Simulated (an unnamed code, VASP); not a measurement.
Two plane-wave programs on SiC

The input POSCAR:

```
SiC
1.0
    3.0751950076      0.0000000000      0.0000000000
   -1.5375975038      2.6631969982      0.0000000000
    0.0000000000      0.0000000000      5.0481668526
Si C
2 2
Direct
    0.3333333333      0.6666666667      0.0046028828
    0.6666666667      0.3333333333      0.5046028828
    0.3333333333      0.6666666667      0.3407787754
    0.6666666667      0.3333333333      0.8803971172
```

INCAR.step1

```
SYSTEM = SiC
  ALGO = Normal
  EDIFF = 1E-4
  ENCUT = 520
  GGA = PE
  ISMEAR = 0
  LASPH = .TRUE.
  LCHARG = .FALSE.
  LREAL = .FALSE.
  LWAVE = .TRUE.
  NBANDS = 16
  NELM = 60
  PREC = Accurate
  SIGMA = 0.05
```

File INCAR.step2:

```
SYSTEM = SiC
  ALGO = Normal
  EDIFF = 1E-6
  ENCUT = 520
  ISIF = 2
  ISMEAR = 0
  ISTART = 1
  LASPH = .TRUE.
  LCHARG = .FALSE.
  LMIXTAU = .TRUE.
  LREAL = .FALSE.
  LWAVE = .FALSE.
  METAGGA = R2SCAN
  NBANDS = 16
  NELM = 60
  PREC = Accurate
  SIGMA = 0.05
```

KPOINTS

```
k-points
0
G
  12 12 6
  0 0 0
```

Input for the unnamed code:

```yaml
crystal:
  lattice:
    - [3.0751950076, 0.0, 0.0]
    - [-1.5375975038, 2.6631969982, 0.0]
    - [0.0, 0.0, 5.0481668526]
  atoms:
    - { symbol: Si, position: [0.3333333333, 0.6666666667, 0.0046028828] }
    - { symbol: Si, position: [0.6666666667, 0.3333333333, 0.5046028828] }
    - { symbol: C, position: [0.3333333333, 0.6666666667, 0.3407787754] }
    - { symbol: C, position: [0.6666666667, 0.3333333333, 0.8803971172] }
basis:
  ecutwfc: 500
kpoints:
  mp_grid: { grid: [12, 12, 6] }
hamiltonian:
  xc: r2scan
scf:
  occupations: { method: gaussian, width: 0.05 }
output:
  forces: true
  stress: true
  eigenvalues: true
```

Alike in both runs: task single point; functional r2SCAN; k mesh 12 × 12 × 6; occupations gaussian, width 0.05 eV; no spin polarisation.

|  | VASP | unnamed code |
| --- | --- | --- |
| version | VASP 6.6.1 | unnamed code |
| potentials or method | VASP PAW PBE potentials, release 64 (Si, C) | scalar-relativistic, plane waves, PAW |
| plane-wave cutoff (eV) | 520 | 500 |
| valence electrons in the cell | 16 | 16 |

```tsv
	VASP	unnamed code	unnamed code less VASP
gap on the k mesh at the Fermi level (eV)	1.79	1.79	-0.005
least direct gap on the mesh (eV)	4.15	4.15	-0.006
pressure (GPa)	3.6	3.8	+0.21
traceless stress, the component that is largest in VASP (GPa)	12.12	12.21	+0.084
rms of the force components (eV/Å)	2.341	2.348	+0.0072
```

VASP's potentials were made for PBE, not for r2SCAN. Atom by atom the forces differ by 0.010 eV/Å (rms over components).

Time and hardware:

- unnamed code: 4.5 s of wall time on 2 threads of a virtual AMD Turin (Zen 5), started by `dft run input.yaml --threads 2 --pin off --max-ram 5120MiB --backend cpu --events-out ev --progress --plain --runs-dir out`.

Each time is that of a single run on a host shared with other jobs, which can slow it. A run may also have computed things that aren't shown. The unnamed code was a development build. These times show the scale of the cost.
